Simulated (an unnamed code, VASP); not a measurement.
Given: the input of a run of the unnamed code on AgI.

input.yaml

```yaml
crystal:
  lattice:
    - [0.0, 3.2790904105, 3.2790904105]
    - [3.2790904105, 0.0, 3.2790904105]
    - [3.2790904105, 3.2790904105, 0.0]
  atoms:
    - { symbol: I, position: [0.75, 0.75, 0.75] }
    - { symbol: Ag, position: [0.0, 0.0, 0.0] }
kpoints:
  mp_grid: { grid: [7, 7, 7] }
scf:
  occupations: { method: fermi_dirac, width: 0.05 }
hamiltonian:
  xc: pbesol
  pseudopotentials: { kind: all_electron, lapw: { basis_error: 0.0005 } }
output:
  forces: true
  stress: true
  eigenvalues: true
```

Potentials or basis: all-electron LAPW, scalar-relativistic.

Launch:

```sh
$ dft run input.yaml --threads 1 --pin off --max-ram 3072MiB --backend cpu --events-out ev --progress --plain --runs-dir out
```

Task: Translate it to VASP 6.6.1. Potentials there: VASP PAW PBE potentials, release 64 (I, Ag).

Result: As run (the cutoff follows the program's own potentials):

File INCAR:

```
PREC = Accurate
ENCUT = 500
EDIFF = 1E-6
ISMEAR = -1
SIGMA = 0.05
LREAL = False
LASPH = True
NELM = 120
ALGO = Normal
ISIF = 2
LWAVE = False
LCHARG = False
GGA = PS
NBANDS = 16
GGA_COMPAT = False
```

KPOINTS

```
regular mesh
0
Gamma
  7 7 7
```

The input POSCAR:

```
AgI
1.0
    0.0000000000      3.2790904105      3.2790904105
    3.2790904105      0.0000000000      3.2790904105
    3.2790904105      3.2790904105      0.0000000000
I Ag
1 1
Direct
    0.7500000000      0.7500000000      0.7500000000
    0.0000000000      0.0000000000      0.0000000000
```

Potentials or basis: VASP PAW PBE potentials, release 64 (I, Ag).

The run is started by

```sh
$ cat potpaw_PBE.64/I/POTCAR potpaw_PBE.64/Ag/POTCAR > POTCAR
$ mpirun -np 1 vasp_std > vasp.out
```

Both were run:

|  | VASP | unnamed code | unnamed code less VASP |
| --- | --- | --- | --- |
| gap on the k mesh at the Fermi level (eV) | 1.21 | 1.20 | -0.003 |
| least direct gap on the mesh (eV) | 1.21 | 1.20 | -0.003 |
| pressure (GPa) | -1.5 | -1.5 | +0.04 |

VASP's potentials were made for PBE, not for PBEsol. The unnamed code ran all-electron here, and VASP with PAW potentials.

Spin-orbit coupling is off throughout.

Run times:

|  | unnamed code | VASP |
| --- | --- | --- |
| wall time | 25 s | not given |
| run on | 1 thread | 1 core |
| processor | Arm Neoverse N1 | AMD EPYC 7R13 |
| launch command | `dft run input.yaml --threads 1 --pin off --max-ram 3072MiB --backend cpu --events-out ev --progress --plain --runs-dir out` | `mpirun -np 1 vasp_std > vasp.out` |

Each time is that of a single run on a shared host, so it is rough. A run may also have computed things that aren't shown. The unnamed code was a development build. These times show the scale of the cost.
